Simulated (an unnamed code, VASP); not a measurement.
Two plane-wave programs on Pt

```
Pt
1.0
    -2.72517    0.00000    0.00000
     0.00000    0.00000   -4.70681
     0.00000   -4.72013    0.00000
Pt
4
Direct
  0.09217 0.30259 0.32608
  0.47038 0.32387 0.79686
  0.48831 0.70842 0.15936
  0.94914 0.66512 0.71770
```

Change from the starting cell: all atoms moved at random, sigma 0.25 Å a component.

Alike in both runs: task single point; functional PBEsol; k mesh 12 × 8 × 8; occupations gaussian, width 0.15 eV; no spin polarisation.

```csv
,VASP,unnamed code
version,VASP 6.6.1,unnamed code
potentials or method,"VASP PAW PBE potentials, release 64 (Pt)","scalar-relativistic, plane waves, PAW"
plane-wave cutoff (eV),500,420
valence electrons in the cell,40,72
```

```tsv
	VASP	unnamed code	unnamed code less VASP
gap on the k mesh at the Fermi level (eV)	none	none	-
rms of the force components (eV/Å)	8.696	8.908	+0.2117
```

VASP's potentials were made for PBE, not for PBEsol. Atom by atom the forces differ by 0.235 eV/Å (rms over components). A gap of «none» marks a metal or a gap that the smearing closes. VASP's potentials hold 40 valence electrons a cell and the unnamed code's 72, so a difference there can come from the potentials and not from the codes.

Spin-orbit coupling is off throughout.

How long it took:

|  | VASP | unnamed code |
| --- | --- | --- |
| wall time | not given | 82 s |
| run on | 1 core | 1 thread |
| processor | virtual AMD Turin | virtual AMD Turin (Zen 5) |
| launch command | `mpirun -np 1 vasp_std > vasp.out` | `dft run input.yaml --threads 1 --pin off --max-ram 2560MiB --backend cpu --events-out ev --progress --plain --runs-dir out` |

Each run was timed once on a shared host, so it is rough. A time includes anything else that the run computed. The unnamed code was a development build. These times show the scale of the cost.
